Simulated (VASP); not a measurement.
# Nb2Te (I4/mcm) in VASP: further runs

The runs below take Nb2Te through single point, with r2SCAN.

Everything below comes from runs of VASP 6.6.1. Logs are shortened: lines on timing, memory, paths and dates and some standing lists are left out, and cuts for length are marked.

## 1. The cell of the first run

The structure is tetragonal, space group I4/mcm (No. 140). The conventional cell has a = 6.816 Å, b = 6.816 Å, c = 5.736 Å, α = 90.00°, β = 90.00°, γ = 90.00°. Within 3.8 Å of Nb (site symmetry m2m) lie 4 Te at 2.92 Å and 11 Nb at 3.20 to 3.65 Å. Te (site symmetry 422) has 2 Te at 2.87 Å and 8 Nb at 2.92 Å within 3.8 Å.

## 2. Single point, r2SCAN

File POSCAR:

```
Nb2Te
1.0
   -3.4082070000      3.4082070000      2.8677730000
    3.4082070000     -3.4082070000      2.8677730000
    3.4082070000      3.4082070000     -2.8677730000
Nb Te
4 2
Direct
    0.6661000000      0.1661000000      0.8322000000
    0.1661000000      0.3339000000      0.5000000000
    0.3339000000      0.8339000000      0.1678000000
    0.8339000000      0.6661000000      0.5000000000
    0.2500000000      0.2500000000      0.0000000000
    0.7500000000      0.7500000000      0.0000000000
```

File INCAR.step1:

```
ALGO = Normal ; EDIFF = 1E-5
ENCUT = 550 ; GGA = PE
GGA_COMPAT = False ; ISMEAR = -5
LASPH = True ; LCHARG = False
LREAL = False ; LWAVE = True
NBANDS = 41 ; NELM = 120
PREC = Accurate ; SIGMA = 0.1
```

File INCAR.step2:

```
ALGO = Normal ; EDIFF = 1E-6
ENCUT = 550 ; GGA_COMPAT = False
ISIF = 2 ; ISMEAR = -5
ISTART = 1 ; LASPH = True
LCHARG = False ; LMIXTAU = True
LREAL = False ; LWAVE = False
METAGGA = R2SCAN ; NBANDS = 41
NELM = 120 ; PREC = Accurate
SIGMA = 0.1
```

File KPOINTS:

```
k-points
0
Gamma
  6 6 6
```

Potentials or basis: VASP PAW PBE potentials, release 64 (Nb_sv, Te).

Launch:

```console
$ cat potpaw_PBE.64/Nb_sv/POTCAR potpaw_PBE.64/Te/POTCAR > POTCAR
$ cp INCAR.step1 INCAR
$ mpirun -np 1 vasp_std > vasp.out
$ cp INCAR.step2 INCAR
$ mpirun -np 1 vasp_std > vasp.out
```

OUTCAR:

```text
EDIFF = 1E-6
   ENCUT = 550
   ISIF = 2
   ISMEAR = -5
   ISTART = 1
   LASPH = True
   LREAL = False
   METAGGA = R2SCAN
   NELM = 120
   PREC = Accurate

 ion  position               nearest neighbor table
   1  0.666  0.166  0.832-   5 2.92   6 2.92   5 2.92   6 2.92
   2  0.166  0.334  0.500-   6 2.92   5 2.92   5 2.92   6 2.92
   3  0.334  0.834  0.168-   5 2.92   6 2.92   5 2.92   6 2.92
   4  0.834  0.666  0.500-   5 2.92   6 2.92   6 2.92   5 2.92
   5  0.250  0.250  0.000-   6 2.87   6 2.87   1 2.92   3 2.92   3 2.92   4 2.92   2 2.92   4 2.92
                             1 2.92   2 2.92
   6  0.750  0.750  0.000-   5 2.87   5 2.87   1 2.92   3 2.92   4 2.92   2 2.92   4 2.92   1 2.92
                             2 2.92   3 2.92

  LATTYP: Found a body centered tetragonal cell.
 ALAT       =     6.8164140000
 C/A-ratio  =     0.8414315797

  Lattice vectors:

 A1 = (  -3.4082070000,   3.4082070000,   2.8677730000)
 A2 = (   3.4082070000,  -3.4082070000,   2.8677730000)
 A3 = (   3.4082070000,   3.4082070000,  -2.8677730000)

Analysis of symmetry for initial positions (statically):
=====================================================================
 Subroutine PRICEL returns:
 Original cell was already a primitive cell.

 Routine SETGRP: Setting up the symmetry group for a
 body centered tetragonal supercell.

 Subroutine GETGRP returns: Found 16 space group operations
 (whereof  8 operations were pure point group operations)
 out of a pool of 16 trial point group operations.

The static configuration has the point symmetry C_4h.
 The point group associated with its full space group is D_4h.

Analysis of symmetry for dynamics (positions and initial velocities):
=====================================================================
 Subroutine PRICEL returns:
 Original cell was already a primitive cell.

 Routine SETGRP: Setting up the symmetry group for a
 body centered tetragonal supercell.

 Subroutine GETGRP returns: Found 16 space group operations
 (whereof  8 operations were pure point group operations)
 out of a pool of 16 trial point group operations.

The dynamic configuration has the point symmetry C_4h.
 The point group associated with its full space group is D_4h.

 Subroutine INISYM returns: Found 16 space group operations
 (whereof  8 operations are pure point group operations),
 and found     1 'primitive' translations

----------------------------------------------------------------------------------------

                                     Primitive cell

  volume of cell :     133.2468

  direct lattice vectors                    reciprocal lattice vectors
    -3.408207000  3.408207000  2.867773000     0.000000000  0.146704704  0.174351317
     3.408207000 -3.408207000  2.867773000     0.146704704  0.000000000  0.174351317
     3.408207000  3.408207000 -2.867773000     0.146704704  0.146704704  0.000000000

  length of vectors
     5.608553458  5.608553458  5.608553458     0.227861037  0.227861037  0.207471782

  position of ions in fractional coordinates (direct lattice)
     0.666100000  0.166100000  0.832200000
     0.166100000  0.333900000  0.500000000
     0.333900000  0.833900000  0.167800000
     0.833900000  0.666100000  0.500000000
     0.250000000  0.250000000  0.000000000
     0.750000000  0.750000000  0.000000000

  ion indices of the primitive-cell ions
   primitive index   ion index
                 1           1
                 2           2
                 3           3
                 4           4
                 5           5
                 6           6

----------------------------------------------------------------------------------------

 KPOINTS: k-points

Automatic generation of k-mesh.
 Grid dimensions read from file:
 generate k-points for:    6    6    6

 Generating k-lattice:

  Cartesian coordinates                     Fractional coordinates (reciprocal lattice)
     0.000000000  0.024450784  0.029058553     0.166666667  0.000000000 -0.000000000
     0.024450784  0.000000000  0.029058553     0.000000000  0.166666667 -0.000000000
     0.024450784  0.024450784  0.000000000     0.000000000  0.000000000  0.166666667

  Length of vectors
     0.037976839  0.037976839  0.034578630

  Shift w.r.t. Gamma in fractional coordinates (k-lattice)
     0.000000000  0.000000000  0.000000000

 TETIRR: Found    472 inequivalent tetrahedra from     1296

 Subroutine IBZKPT returns following result:
 ===========================================

 Found     30 irreducible k-points:

 Following reciprocal coordinates:
            Coordinates               Weight
  0.000000  0.000000  0.000000      1.000000
  0.166667  0.000000  0.000000      8.000000
  0.333333  0.000000  0.000000      8.000000
  0.500000  0.000000  0.000000      4.000000
  0.166667  0.166667 -0.000000      8.000000
  0.333333  0.166667  0.000000     16.000000
[... 16 lines left out ...]
 -0.333333 -0.333333  0.166667      8.000000
 -0.166667 -0.333333  0.166667      8.000000
 [... further k-points ...]
   k-points           NKPTS =     30   k-points in BZ     NKDIM =     30   number of bands    NBANDS=     41
   number of dos      NEDOS =    301   number of ions     NIONS =      6
   total plane-waves  NPLWV = 110592
   dimension x,y,z NGX =    48 NGY =   48 NGZ =   48
   dimension x,y,z NGXF=    96 NGYF=   96 NGZF=   96
   ions per type =               4   2
   NGX,Y,Z   is equivalent  to a cutoff of  14.23, 14.23, 14.23 a.u.
   NGXF,Y,Z  is equivalent  to a cutoff of  28.46, 28.46, 28.46 a.u.
 SYSTEM =  unknown system
   PREC   = accura    normal or accurate (medium, high low for compatibility)
   ISTART =      1    job   : 0-new  1-cont  2-samecut
   ICHARG =      0    charge: 1-file 2-atom 10-const
   ISPIN  =      1    spin polarized calculation?
   LNONCOLLINEAR =      F non collinear calculations
   LSORBIT =      F    spin-orbit coupling
   LASPH  =      T    aspherical Exc in radial PAW
   ENCUT  =  550.0 eV  40.42 Ry    6.36 a.u.  10.72 10.72 10.72*2*pi/ulx,y,z
   NELM   =    120;   NELMIN=  2; NELMDL=  0     # of ELM steps
   EDIFF  = 0.1E-05   stopping-criterion for ELM
   LREAL  =      F    real-space projection
   EDIFFG = 0.1E-04   stopping-criterion for IOM
   NSW    =      0    number of steps for IOM
   IBRION =     -1    ionic relax: 0-MD 1-quasi-New 2-CG
   NFREE  =      0    steps in history (QN), initial steepest desc. (CG)
   ISIF   =      2    stress and relaxation
   ISYM   =      2    0-nonsym 1-usesym 2-fastsym
   POTIM  = 0.5000    time-step for ionic-motion
   TEBEG  =    0.0;   TEEND  =   0.0 temperature during run
   PSTRESS=    0.0 pullay stress
   NELECT =      64.0000    total number of electrons
   NUPDOWN=      -1.0000    fix difference up-down
   EMIN   =  10.00;   EMAX   =-10.00  energy-range for DOS
   EFERMI =   0.00;   METHOD = LEGACY
   ISMEAR =    -5;   SIGMA  =   0.10  broadening in eV -4-tet -1-fermi 0-gaus
   EFERMI_NEDOS =   21; number of points for ismear=-14 and -15
   IALGO  =     38    algorithm
   IMIX   =      4    mixing-type and parameters
     AMIX     =   0.40;   BMIX     =  1.00
     AMIX_MAG =   1.60;   BMIX_MAG =  1.00
  volume/ion in A,a.u.               =      22.21       149.87
  Fermi-wavevector in a.u.,A,eV,Ry     =   1.282082  2.422784 22.364375  1.643735
  Thomas-Fermi vector in A             =   2.414415
   LORBIT       =      0    0 simple, 1 ext, 2 COOP (PROOUT), +10 PAW based schemes
   METAGGA = R2SCAN    functional components
   LHFCALC =     F    Hartree Fock is set to
   AEXX    =    0.0000 exact exchange contribution
   IVDW    =     0    specifies the selected vdW correction
   LEPSILON=     F    determine dielectric tensor
   LRPA    =     F    only Hartree local field effects (RPA)
 non-spin polarized calculation
 Fermi weights with tetrahedron method with Bloechl corrections
  energy-cutoff  :      550.00
  volume of cell :      133.25
 maximum number of plane-waves:      3926
 NGX is ok and might be reduce to    48

 number of electron      64.0000004 magnetization

 Free energy of the ion-electron system (eV)
  ---------------------------------------------------
  ext. energy  EPLUGINS =         0.00000000
  ---------------------------------------------------
  free energy    TOTEN  =      -147.18528522 eV

  energy without entropy =     -147.18528522  energy(sigma->0) =     -147.18528522

 E-fermi :  10.3392     XC(G=0): -12.1890

 val. band max:       10.4136590068   @ k =   0.0000   0.0000   0.0000
 cond. band min:      10.1606888367   @ k =   0.5000   0.5000   0.5000
 fundamental gap:     -0.2529701701
 Fermi energy:        10.3391894823

 k-point     1 :       0.0000    0.0000    0.0000
  band No.  band energies     occupation
      1     -47.0771      2.00000
      2     -47.0534      2.00000
      3     -47.0297      2.00000
      4     -47.0297      2.00000
      5     -22.5563      2.00000
      6     -22.5563      2.00000
[... 33 lines left out ...]
     40      12.9401      0.00000
     41      13.0021      0.00000

 k-point     2 :       0.1667    0.0000    0.0000
  band No.  band energies     occupation
      1     -47.0738      2.00000
      2     -47.0527      2.00000
      3     -47.0320      2.00000
      4     -47.0315      2.00000
      5     -22.5643      2.00000
      6     -22.5611      2.00000
[... 33 lines left out ...]
     40      12.6436      0.00000
     41      12.8176      0.00000

 k-point     3 :       0.3333    0.0000    0.0000
  band No.  band energies     occupation
      1     -47.0652      2.00000
      2     -47.0514      2.00000
      3     -47.0377      2.00000
      4     -47.0357      2.00000
      5     -22.5729      2.00000
      6     -22.5678      2.00000
[... 33 lines left out ...]
     40      12.1262      0.00000
     41      12.6571      0.00000

 k-point     4 :       0.5000    0.0000    0.0000
  band No.  band energies     occupation
      1     -47.0553      2.00000
      2     -47.0553      2.00000
      3     -47.0398      2.00000
      4     -47.0398      2.00000
      5     -22.5731      2.00000
      6     -22.5731      2.00000
[... 825 lines left out ...]
     40      12.4501      0.00000
     41      12.6584      0.00000

 k-point    23 :      -0.3333   -0.3333    0.1667
  band No.  band energies     occupation
      1     -47.0542      2.00000
      2     -47.0503      2.00000
      3     -47.0459      2.00000
      4     -47.0397      2.00000
      5     -22.5996      2.00000
      6     -22.5425      2.00000
[... 33 lines left out ...]
     40      12.4937      0.00000
     41      12.6191      0.00000

 k-point    24 :      -0.1667   -0.3333    0.1667
  band No.  band energies     occupation
      1     -47.0606      2.00000
      2     -47.0489      2.00000
      3     -47.0404      2.00000
      4     -47.0402      2.00000
      5     -22.5830      2.00000
      6     -22.5528      2.00000
[... 33 lines left out ...]
     40      12.4789      0.00000
     41      12.5041      0.00000

 [... further k-points ...]

------------------------ aborting loop because EDIFF is reached ----------------------------------------

  FORCE on cell =-STRESS in cart. coord.  units (eV):
  Direction    XX          YY          ZZ          XY          YZ          ZX
  --------------------------------------------------------------------------------------
  -------------------------------------------------------------------------------------
  Total      -15.9234473    -15.9234473     -0.4202681      0.0000000     -0.0000000      0.0000000
  in kB     -191.4657009   -191.4657009     -5.0533611      0.0000000     -0.0000000      0.0000000
  external PRESSURE =    -129.3282543 kB  Pullay stress =       0.0000000 kB

 VOLUME and BASIS-vectors are now :
 -----------------------------------------------------------------------------
  energy-cutoff  :      550.00
  volume of cell :      133.25
      direct lattice vectors                 reciprocal lattice vectors
    -3.408207000  3.408207000  2.867773000     0.000000000  0.146704704  0.174351317
     3.408207000 -3.408207000  2.867773000     0.146704704  0.000000000  0.174351317
     3.408207000  3.408207000 -2.867773000     0.146704704  0.146704704  0.000000000

 POSITION                                       TOTAL-FORCE (eV/Angst)
 -----------------------------------------------------------------------------------
      1.13221      4.54041      0.00000        -0.201796     -0.201796      0.000000
      2.27600      1.13221      0.00000         0.201796     -0.201796     -0.000000
      2.27600     -1.13221      2.86777         0.201796      0.201796     -0.000000
      1.13221      2.27600      2.86777        -0.201796      0.201796     -0.000000
      0.00000      0.00000      1.43389         0.000000      0.000000     -0.000000
      0.00000      0.00000      4.30166         0.000000      0.000000     -0.000000
 -----------------------------------------------------------------------------------
    total drift:                                0.000000      0.000000     -0.000000

  FREE ENERGIE OF THE ION-ELECTRON SYSTEM (eV)
  ---------------------------------------------------
  free  energy   TOTEN  =      -147.1852852178 eV

  energy  without entropy=     -147.1852852178  energy(sigma->0) =     -147.18528522
```

It took 32 min on 1 thread of Oxide Virtual Turin-like, shared host; peak memory 0.4 GiB.

What came out:

```
Free energy            : -147.1853 eV
Pressure               : -12.9 GPa
Largest force          : 0.285 eV/Å
Band gap on the k mesh : zero (bands 32 and 33 overlap by 0.63 eV)
```

Forces in eV/Å, atoms in the order of the input:
```
Nb  -0.202 -0.202  0.000
Nb   0.202 -0.202  0.000
Nb   0.202  0.202  0.000
Nb  -0.202  0.202  0.000
Te   0.000  0.000  0.000
Te   0.000  0.000  0.000
```

Stress tensor (GPa, compression positive):
```
-19.15   0.00   0.00
  0.00 -19.15   0.00
  0.00   0.00  -0.51
```

Levels at points of the mesh, in eV from the Fermi level:
| k point | band 29 | band 30 | band 31 | band 32 | band 33 | band 34 | band 35 | band 36 |
| --- | --- | --- | --- | --- | --- | --- | --- | --- |
| (0.00, 0.00, 0.00) | -0.57 | -0.55 | 0.07 | 0.30 | 0.30 | 0.32 | 0.32 | 0.34 |
| (0.50, 0.00, 0.00) | -1.44 | -1.44 | -0.48 | -0.48 | 0.46 | 0.46 | 1.04 | 1.04 |
| (0.50, 0.50, 0.00) | -0.95 | -0.65 | -0.51 | -0.21 | 0.16 | 0.47 | 0.94 | 1.09 |
| (0.50, 0.50, 0.50) | -1.08 | -0.86 | -0.69 | -0.32 | -0.32 | -0.28 | -0.18 | 1.51 |

Caveat: the stress differs along the axes, from -19 to -1 GPa; the PAW data sets were made with another functional, which shifts forces and pressure a little; spin-orbit coupling is left out, which moves the levels of the heavy elements; tetrahedron occupations give inexact forces and stress in metals.

## 3. Single point, r2SCAN

This run uses another cell than the first one, of 20.23 Å³/atom.

File POSCAR:

```
Nb2Te
1.0
   -3.0557509957      3.0557509957      3.2504814521
    3.0557509957     -3.0557509957      3.2504814521
    3.0557509957      3.0557509957     -3.2504814521
Nb Te
4 2
Direct
    0.6599764424      0.1599764424      0.8199528848
    0.1599764424      0.3400235576      0.5000000000
    0.3400235576      0.8400235576      0.1800471152
    0.8400235576      0.6599764424      0.5000000000
    0.2500000000      0.2500000000      0.0000000000
    0.7500000000      0.7500000000      0.0000000000
```

File INCAR.step1:

```
PREC = Accurate
ENCUT = 550
ISMEAR = -1
SIGMA = 0.05
LREAL = False
LASPH = True
NELM = 120
NBANDS = 41
GGA = PE
ALGO = Normal
EDIFF = 1E-5
LWAVE = True
LCHARG = False
GGA_COMPAT = False
```

File INCAR.step2:

```
PREC = Accurate
ENCUT = 550
EDIFF = 1E-6
ISMEAR = -1
SIGMA = 0.05
LREAL = False
LASPH = True
NELM = 120
ALGO = Normal
ISIF = 2
LWAVE = False
LCHARG = False
METAGGA = R2SCAN
LMIXTAU = True
NBANDS = 41
ISTART = 1
GGA_COMPAT = False
```

File KPOINTS:

```
Automatic mesh
0
Gamma
  6 6 6
```

Potentials or basis: VASP PAW PBE potentials, release 64 (Nb_sv, Te).

Launch:

```console
$ cat potpaw_PBE.64/Nb_sv/POTCAR potpaw_PBE.64/Te/POTCAR > POTCAR
$ cp INCAR.step1 INCAR
$ mpirun -np 1 vasp_std > vasp.out
$ cp INCAR.step2 INCAR
$ mpirun -np 1 vasp_std > vasp.out
```

OUTCAR:

```text
PREC = Accurate
   ENCUT = 550
   EDIFF = 1E-6
   ISMEAR = -1
   LREAL = False
   LASPH = True
   NELM = 120
   ISIF = 2
   METAGGA = R2SCAN
   ISTART = 1

 ion  position               nearest neighbor table
   1  0.660  0.160  0.820-   3 2.77   6 2.81   5 2.81   6 2.81   5 2.81
   2  0.160  0.340  0.500-   4 2.77   6 2.81   6 2.81   5 2.81   5 2.81
   3  0.340  0.840  0.180-   1 2.77   5 2.81   6 2.81   5 2.81   6 2.81
   4  0.840  0.660  0.500-   2 2.77   5 2.81   5 2.81   6 2.81   6 2.81
   5  0.250  0.250  0.000-   4 2.81   3 2.81   4 2.81   1 2.81   3 2.81   2 2.81   1 2.81   2 2.81
                             6 3.25   6 3.25
[... 1268 lines left out ...]
  Total       -0.1082877     -0.1082877     -0.0764704      0.0000000      0.0000000      0.0000000
  in kB       -1.4290460     -1.4290460     -1.0091610      0.0000000      0.0000000      0.0000000
  external PRESSURE =      -1.2890843 kB  Pullay stress =       0.0000000 kB

 VOLUME and BASIS-vectors are now :
 -----------------------------------------------------------------------------
  energy-cutoff  :      550.00
  volume of cell :      121.41
      direct lattice vectors                 reciprocal lattice vectors
    -3.055750996  3.055750996  3.250481452     0.000000000  0.163625898  0.153823367
     3.055750996 -3.055750996  3.250481452     0.163625898  0.000000000  0.153823367
     3.055750996  3.055750996 -3.250481452     0.163625898  0.163625898  0.000000000

 POSITION                                       TOTAL-FORCE (eV/Angst)
 -----------------------------------------------------------------------------------
      0.97770      4.03345     -0.00000         0.002853      0.002853      0.000000
      2.07805      0.97770      0.00000        -0.002853      0.002853     -0.000000
      2.07805     -0.97770      3.25048        -0.002853     -0.002853     -0.000000
      0.97770      2.07805      3.25048         0.002853     -0.002853      0.000000
      0.00000      0.00000      1.62524        -0.000000      0.000000     -0.000000
      0.00000      0.00000      4.87572         0.000000      0.000000     -0.000000
 -----------------------------------------------------------------------------------
    total drift:                                0.000000     -0.000000      0.000000

  FREE ENERGIE OF THE ION-ELECTRON SYSTEM (eV)
  ---------------------------------------------------
  free  energy   TOTEN  =      -149.2516175507 eV

  energy  without entropy=     -149.2161013655  energy(sigma->0) =     -149.23385946
```

Wall time 18 min (1 thread of Oxide Virtual Turin-like, shared host); peak memory 0.33 GiB.

What came out:

- Free energy: -149.2516 eV
- Pressure: -0.1 GPa
- Largest force: 0.004 eV/Å
- Band gap on the k mesh: zero (bands 32 and 33 overlap by 0.52 eV)

Forces on the atoms (eV/Å):
```
Nb   0.003  0.003  0.000
Nb  -0.003  0.003  0.000
Nb  -0.003 -0.003  0.000
Nb   0.003 -0.003  0.000
Te   0.000  0.000  0.000
Te   0.000  0.000  0.000
```

Levels at points of the mesh, in eV from the Fermi level:
| k point | band 28 | band 29 | band 30 | band 31 | band 32 | band 33 | band 34 | band 35 | band 36 | band 37 |
| --- | --- | --- | --- | --- | --- | --- | --- | --- | --- | --- |
| (0.00, 0.00, 0.00) | -2.19 | -1.73 | -0.98 | -0.43 | 0.02 | 0.89 | 0.89 | 0.93 | 1.09 | 1.09 |
| (0.50, 0.00, 0.00) | -1.81 | -1.28 | -1.28 | -0.52 | -0.52 | 0.66 | 0.66 | 0.93 | 0.93 | 1.87 |
| (0.50, 0.50, 0.00) | -1.85 | -1.56 | -0.86 | -0.07 | 0.25 | 0.34 | 0.46 | 0.54 | 1.53 | 1.55 |
| (0.50, 0.50, 0.50) | -1.29 | -1.29 | -0.98 | -0.76 | -0.28 | -0.28 | -0.04 | 0.21 | 1.64 | 1.64 |

Caveat: the PAW data sets were made with another functional, which shifts forces and pressure a little; spin-orbit coupling is left out, which moves the levels of the heavy elements.
